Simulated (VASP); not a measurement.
# LuH3 (P4/mmm) in VASP: relaxation of cell and atoms with PBE

Aim: the relaxation of cell and atoms of LuH3 with PBE.

Program: VASP 6.6.1. These are calculated values, not measurements. Logs are shortened: lines on timing, memory, paths and dates and some standing lists are left out, and cuts for length are marked.

## 1. The cell of the first run

It takes space group P4/mmm (No. 123, tetragonal). Conventional cell: a = 3.516 Å, b = 3.516 Å, c = 3.213 Å, α = 90.00°, β = 90.00°, γ = 90.00°. Lu (site symmetry 4/mmm) has 12 H at 2.38 to 2.49 Å and 2 Lu at 3.21 Å within 3.3 Å. H (site symmetry mmm) has 4 Lu at 2.38 Å and 10 H at 2.38 to 3.21 Å within 3.3 Å. H (site symmetry 4/mmm) has 10 H at 2.38 to 3.21 Å and 4 Lu at 2.49 Å within 3.3 Å.

The cell was generated, and may not be a known phase.

## 2. Relaxation of cell and atoms, PBE

Contents of INCAR:

```
ALGO = Normal
EDIFF = 1E-7
EDIFFG = -0.04
ENCUT = 600
GGA = PE
GGA_COMPAT = False
IBRION = 2
ISIF = 3
ISMEAR = 0
LASPH = True
LCHARG = False
LREAL = False
LWAVE = False
NELM = 120
NELMIN = 4
NSW = 90
PREC = Accurate
SIGMA = 0.1
```

Contents of KPOINTS:

```
k-points
0
Gamma
  6 6 6
```

Contents of POSCAR:

```
LuH3
1.0
    3.5155418700      0.0000000000      0.0000000000
    0.0000000000      3.5155418700      0.0000000000
    0.0000000000      0.0000000000      3.2132224400
Lu H
1 3
Direct
    0.0000000000      0.0000000000      0.0000000000
    0.0000000000      0.5000000000      0.5000000000
    0.5000000000      0.0000000000      0.5000000000
    0.5000000000      0.5000000000      0.0000000000
```

Potentials or basis: VASP PAW PBE potentials, release 64 (Lu, H).

Launch:

```bash
cat potpaw_PBE.64/Lu/POTCAR potpaw_PBE.64/H/POTCAR > POTCAR
mpirun -np 1 vasp_std > vasp.out
```

OUTCAR:

```text
EDIFF = 1E-7
   EDIFFG = -0.04
   ENCUT = 600
   GGA = PE
   IBRION = 2
   ISIF = 3
   ISMEAR = 0
   LASPH = True
   LREAL = False
   NELM = 120
   NELMIN = 4
   NSW = 90
   PREC = Accurate

 ion  position               nearest neighbor table
   1  0.000  0.000  0.000-
   2  0.000  0.500  0.500-
   3  0.500  0.000  0.500-
   4  0.500  0.500  0.000-

  LATTYP: Found a simple tetragonal cell.
 ALAT       =     3.5155418700
 C/A-ratio  =     0.9140048843

  Lattice vectors:

 A1 = (   3.5155418700,   0.0000000000,   0.0000000000)
 A2 = (   0.0000000000,   3.5155418700,   0.0000000000)
 A3 = (   0.0000000000,   0.0000000000,   3.2132224400)

Analysis of symmetry for initial positions (statically):
=====================================================================
 Subroutine PRICEL returns:
 Original cell was already a primitive cell.

 Routine SETGRP: Setting up the symmetry group for a
 simple tetragonal supercell.

 Subroutine GETGRP returns: Found 16 space group operations
 (whereof 16 operations were pure point group operations)
 out of a pool of 16 trial point group operations.

The static configuration has the point symmetry D_4h.

Analysis of symmetry for dynamics (positions and initial velocities):
=====================================================================
 Subroutine PRICEL returns:
 Original cell was already a primitive cell.

 Routine SETGRP: Setting up the symmetry group for a
 simple tetragonal supercell.

 Subroutine GETGRP returns: Found 16 space group operations
 (whereof 16 operations were pure point group operations)
 out of a pool of 16 trial point group operations.

The dynamic configuration has the point symmetry D_4h.

 Subroutine INISYM returns: Found 16 space group operations
 (whereof 16 operations are pure point group operations),
 and found     1 'primitive' translations

----------------------------------------------------------------------------------------

                                     Primitive cell

  volume of cell :      39.7123

  direct lattice vectors                    reciprocal lattice vectors
     3.515541870  0.000000000  0.000000000     0.284451171  0.000000000  0.000000000
     0.000000000  3.515541870  0.000000000     0.000000000  0.284451171  0.000000000
     0.000000000  0.000000000  3.213222440     0.000000000  0.000000000  0.311214060

  length of vectors
     3.515541870  3.515541870  3.213222440     0.284451171  0.284451171  0.311214060

  position of ions in fractional coordinates (direct lattice)
     0.000000000  0.000000000  0.000000000
     0.000000000  0.500000000  0.500000000
     0.500000000  0.000000000  0.500000000
     0.500000000  0.500000000  0.000000000

  ion indices of the primitive-cell ions
   primitive index   ion index
                 1           1
                 2           2
                 3           3
                 4           4

----------------------------------------------------------------------------------------

 KPOINTS: k-points

Automatic generation of k-mesh.
 Grid dimensions read from file:
 generate k-points for:    6    6    6

 Generating k-lattice:

  Cartesian coordinates                     Fractional coordinates (reciprocal lattice)
     0.047408528  0.000000000  0.000000000     0.166666667  0.000000000  0.000000000
     0.000000000  0.047408528  0.000000000     0.000000000  0.166666667  0.000000000
     0.000000000  0.000000000  0.051869010     0.000000000  0.000000000  0.166666667

  Length of vectors
     0.047408528  0.047408528  0.051869010

  Shift w.r.t. Gamma in fractional coordinates (k-lattice)
     0.000000000  0.000000000  0.000000000

 Subroutine IBZKPT returns following result:
 ===========================================

 Found     40 irreducible k-points:

 Following reciprocal coordinates:
            Coordinates               Weight
  0.000000  0.000000  0.000000      1.000000
  0.166667  0.000000  0.000000      4.000000
  0.333333  0.000000  0.000000      4.000000
  0.500000  0.000000  0.000000      2.000000
  0.166667  0.166667  0.000000      4.000000
  0.333333  0.166667  0.000000      8.000000
[... 16 lines left out ...]
  0.333333  0.000000  0.333333      8.000000
  0.500000  0.000000  0.333333      4.000000
 [... further k-points ...]
   k-points           NKPTS =     40   k-points in BZ     NKDIM =     40   number of bands    NBANDS=     18
   number of dos      NEDOS =    301   number of ions     NIONS =      4
   total plane-waves  NPLWV =  21952
   dimension x,y,z NGX =    28 NGY =   28 NGZ =   28
   dimension x,y,z NGXF=    56 NGYF=   56 NGZF=   56
   ions per type =               1   3
   NGX,Y,Z   is equivalent  to a cutoff of  13.24, 13.24, 14.49 a.u.
   NGXF,Y,Z  is equivalent  to a cutoff of  26.48, 26.48, 28.97 a.u.
 SYSTEM =  unknown system
   PREC   = accura    normal or accurate (medium, high low for compatibility)
   ISTART =      0    job   : 0-new  1-cont  2-samecut
   ICHARG =      2    charge: 1-file 2-atom 10-const
   ISPIN  =      1    spin polarized calculation?
   LNONCOLLINEAR =      F non collinear calculations
   LSORBIT =      F    spin-orbit coupling
   LASPH  =      T    aspherical Exc in radial PAW
   ENCUT  =  600.0 eV  44.10 Ry    6.64 a.u.   7.02  7.02  6.42*2*pi/ulx,y,z
   NELM   =    120;   NELMIN=  4; NELMDL= -5     # of ELM steps
   EDIFF  = 0.1E-06   stopping-criterion for ELM
   LREAL  =      F    real-space projection
   EDIFFG = -.4E-01   stopping-criterion for IOM
   NSW    =     90    number of steps for IOM
   IBRION =      2    ionic relax: 0-MD 1-quasi-New 2-CG
   NFREE  =      1    steps in history (QN), initial steepest desc. (CG)
   ISIF   =      3    stress and relaxation
   ISYM   =      2    0-nonsym 1-usesym 2-fastsym
   POTIM  = 0.5000    time-step for ionic-motion
   TEBEG  =    0.0;   TEEND  =   0.0 temperature during run
   PSTRESS=    0.0 pullay stress
   NELECT =      28.0000    total number of electrons
   NUPDOWN=      -1.0000    fix difference up-down
   EMIN   =  10.00;   EMAX   =-10.00  energy-range for DOS
   EFERMI =   0.00;   METHOD = LEGACY
   ISMEAR =     0;   SIGMA  =   0.10  broadening in eV -4-tet -1-fermi 0-gaus
   EFERMI_NEDOS =   21; number of points for ismear=-14 and -15
   IALGO  =     38    algorithm
   IMIX   =      4    mixing-type and parameters
     AMIX     =   0.40;   BMIX     =  1.00
     AMIX_MAG =   1.60;   BMIX_MAG =  1.00
  volume/ion in A,a.u.               =       9.93        67.00
  Fermi-wavevector in a.u.,A,eV,Ry     =   1.457088  2.753497 28.886596  2.123105
  Thomas-Fermi vector in A             =   2.573930
   LORBIT       =      0    0 simple, 1 ext, 2 COOP (PROOUT), +10 PAW based schemes
   GGA     = PE    functional components
   LHFCALC =     F    Hartree Fock is set to
   AEXX    =    0.0000 exact exchange contribution
   IVDW    =     0    specifies the selected vdW correction
   LEPSILON=     F    determine dielectric tensor
   LRPA    =     F    only Hartree local field effects (RPA)
 conjugate gradient relaxation of ions
 non-spin polarized calculation
 Gauss-broadening in eV      SIGMA  =   0.10
  energy-cutoff  :      600.00
  volume of cell :       39.71
 maximum number of plane-waves:      1348
   NGX = 15   NGY = 15   NGZ = 13

--------------------------------------- Ionic step        1  -------------------------------------------

 number of electron      28.0000010 magnetization

 Free energy of the ion-electron system (eV)
  ---------------------------------------------------
  ext. energy  EPLUGINS =         0.00000000
  ---------------------------------------------------
  free energy    TOTEN  =       -15.74893742 eV

  energy without entropy =      -15.74756105  energy(sigma->0) =      -15.74824923

------------------------ aborting loop because EDIFF is reached ----------------------------------------

  FORCE on cell =-STRESS in cart. coord.  units (eV):
  Direction    XX          YY          ZZ          XY          YZ          ZX
  --------------------------------------------------------------------------------------
  -------------------------------------------------------------------------------------
  Total       -4.0737398     -4.0737398     -0.0788280      0.0000000     -0.0000000     -0.0000000
  in kB     -164.3533364   -164.3533364     -3.1802815      0.0000000     -0.0000000     -0.0000000
  external PRESSURE =    -110.6289848 kB  Pullay stress =       0.0000000 kB

 VOLUME and BASIS-vectors are now :
 -----------------------------------------------------------------------------
  energy-cutoff  :      600.00
  volume of cell :       39.71
      direct lattice vectors                 reciprocal lattice vectors
     3.515541870  0.000000000  0.000000000     0.284451171  0.000000000  0.000000000
     0.000000000  3.515541870  0.000000000     0.000000000  0.284451171  0.000000000
     0.000000000  0.000000000  3.213222440     0.000000000  0.000000000  0.311214060
[... 153 lines left out ...]
 POSITION                                       TOTAL-FORCE (eV/Angst)
 -----------------------------------------------------------------------------------
      0.00000      0.00000      0.00000         0.000000      0.000000      0.000000
     -0.00000      1.61505      1.60409        -0.000000     -0.000000      0.000000
      1.61505     -0.00000      1.60409        -0.000000     -0.000000      0.000000
      1.61505      1.61505     -0.00000        -0.000000     -0.000000      0.000000
 -----------------------------------------------------------------------------------
    total drift:                               -0.000000     -0.000000     -0.000000

  FREE ENERGIE OF THE ION-ELECTRON SYSTEM (eV)
  ---------------------------------------------------
  free  energy   TOTEN  =       -16.1229209456 eV

  energy  without entropy=      -16.1229209456  energy(sigma->0) =      -16.12292095

--------------------------------------- Ionic step        6  -------------------------------------------

 number of electron      28.0000010 magnetization

 Free energy of the ion-electron system (eV)
  ---------------------------------------------------
  ext. energy  EPLUGINS =         0.00000000
  ---------------------------------------------------
  free energy    TOTEN  =       -16.12362583 eV

  energy without entropy =      -16.12362583  energy(sigma->0) =      -16.12362583

 E-fermi :   2.3595     XC(G=0): -11.2172

 val. band max:        1.8260389926   @ k =   0.5000   0.0000   0.5000
 cond. band min:       2.7810655596   @ k =   0.5000   0.0000   0.0000
 fundamental gap:      0.9550265670
 Fermi energy:         2.3595429842

 k-point     1 :       0.0000    0.0000    0.0000
  band No.  band energies     occupation
      1     -53.7401      2.00000
      2     -24.2028      2.00000
      3     -24.2028      2.00000
      4     -24.1990      2.00000
      5      -7.1643      2.00000
      6      -2.4908      2.00000
[... 10 lines left out ...]
     17       8.5715      0.00000
     18       9.1781      0.00000
[... 463 lines left out ...]
 k-point    24 :       0.5000    0.0000    0.3333
  band No.  band energies     occupation
      1     -53.6953      2.00000
      2     -24.6988      2.00000
      3     -24.5568      2.00000
      4     -24.1180      2.00000
      5      -3.1845      2.00000
      6      -2.6502      2.00000
[... 10 lines left out ...]
     17       6.5005      0.00000
     18       9.1601      0.00000

 [... further k-points ...]

------------------------ aborting loop because EDIFF is reached ----------------------------------------

  FORCE on cell =-STRESS in cart. coord.  units (eV):
  Direction    XX          YY          ZZ          XY          YZ          ZX
  --------------------------------------------------------------------------------------
  -------------------------------------------------------------------------------------
  Total       -0.0753479     -0.0753479      0.0664477      0.0000000     -0.0000000      0.0000000
  in kB       -3.5938745     -3.5938745      3.1693651      0.0000000     -0.0000000      0.0000000
  external PRESSURE =      -1.3394613 kB  Pullay stress =       0.0000000 kB

 VOLUME and BASIS-vectors are now :
 -----------------------------------------------------------------------------
  energy-cutoff  :      600.00
  volume of cell :       33.59
      direct lattice vectors                 reciprocal lattice vectors
     3.229472621 -0.000000000 -0.000000000     0.309648081  0.000000000  0.000000000
    -0.000000000  3.229472621 -0.000000000     0.000000000  0.309648081  0.000000000
    -0.000000000 -0.000000000  3.220737700     0.000000000  0.000000000  0.310487874

 POSITION                                       TOTAL-FORCE (eV/Angst)
 -----------------------------------------------------------------------------------
      0.00000      0.00000      0.00000         0.000000      0.000000      0.000000
      3.22947      1.61474      1.61037         0.000000      0.000000      0.000000
      1.61474      3.22947      1.61037        -0.000000     -0.000000      0.000000
      1.61474      1.61474      3.22074        -0.000000     -0.000000      0.000000
 -----------------------------------------------------------------------------------
    total drift:                               -0.000000      0.000000      0.000000

  FREE ENERGIE OF THE ION-ELECTRON SYSTEM (eV)
  ---------------------------------------------------
  free  energy   TOTEN  =       -16.1236258344 eV

  energy  without entropy=      -16.1236258344  energy(sigma->0) =      -16.12362583

 reached required accuracy - stopping structural energy minimisation
```

Run time: 2.6 min. Hardware: 1 thread of Intel Xeon 8481C, shared host; peak memory 0.2 GiB.

Results:

```
Free energy                           : -16.1236 eV
Relaxed volume                        : 8.40 Å³/atom
Relaxed cell                          : a = 3.229 Å, b = 3.229 Å, c = 3.221 Å, α = 90.00°, β = 90.00°, γ = 90.00°
Space group after relaxing (to 0.1 Å) : Pm-3m (No. 221)
Energy gained by relaxing             : 93.7 meV/atom
Ionic steps                           : 6
Pressure after relaxing               : -0.1 GPa
Band gap on the k mesh                : zero (bands 14 and 15 overlap by 1.00 eV)
```

Stress tensor (GPa, compression positive):
```
-0.36  0.00  0.00
 0.00 -0.36  0.00
 0.00  0.00  0.32
```

The path:
```csv
step,energy change (eV),largest force (eV/Å),pressure (GPa),volume (Å³)
1,0.0000,0.0000,-11.06,39.71
2,-0.3055,0.0000,-5.44,35.87
3,-0.3720,0.0000,-0.66,33.79
4,-0.3741,0.0000,0.54,33.35
5,-0.3740,0.0000,0.22,33.47
6,-0.3747,0.0000,-0.13,33.59
```

Final structure:
```cif
data_structure
_symmetry_space_group_name_H-M 'P 1'
_symmetry_Int_Tables_number 1
_cell_length_a 3.2295
_cell_length_b 3.2295
_cell_length_c 3.2207
_cell_angle_alpha 90.000
_cell_angle_beta 90.000
_cell_angle_gamma 90.000
_cell_volume 33.59
loop_
_atom_site_label
_atom_site_type_symbol
_atom_site_fract_x
_atom_site_fract_y
_atom_site_fract_z
_atom_site_occupancy
Lu1 Lu 0.00000 0.00000 0.00000 1
H1 H 0.00000 0.50000 0.50000 1
H2 H 0.50000 0.00000 0.50000 1
H3 H 0.50000 0.50000 0.00000 1
```

Levels at points of the mesh, in eV from the Fermi level:
```tsv
k point	band 12	band 13	band 14	band 15	band 16	band 17
(0.00, 0.00, 0.00)	-4.78	-2.82	-2.79	6.19	6.21	6.21
(0.50, 0.00, 0.00)	-4.77	-4.77	0.42	0.77	2.88	2.91
(0.50, 0.50, 0.00)	-4.76	-2.70	-2.70	-0.56	3.66	3.66
(0.00, 0.00, 0.50)	-4.77	-4.77	0.44	0.75	2.86	2.86
(0.50, 0.00, 0.50)	-4.76	-2.69	-2.68	-0.53	3.61	3.64
(0.50, 0.50, 0.50)	-4.63	-4.63	-4.60	4.59	6.28	6.28
```

Caveat: the volume moved by over 15 % at a fixed basis, so the end points are rough; spin-orbit coupling is left out, which moves the levels of the heavy elements.

The gap in the log of VASP goes by the Fermi energy; the results here count the filled bands.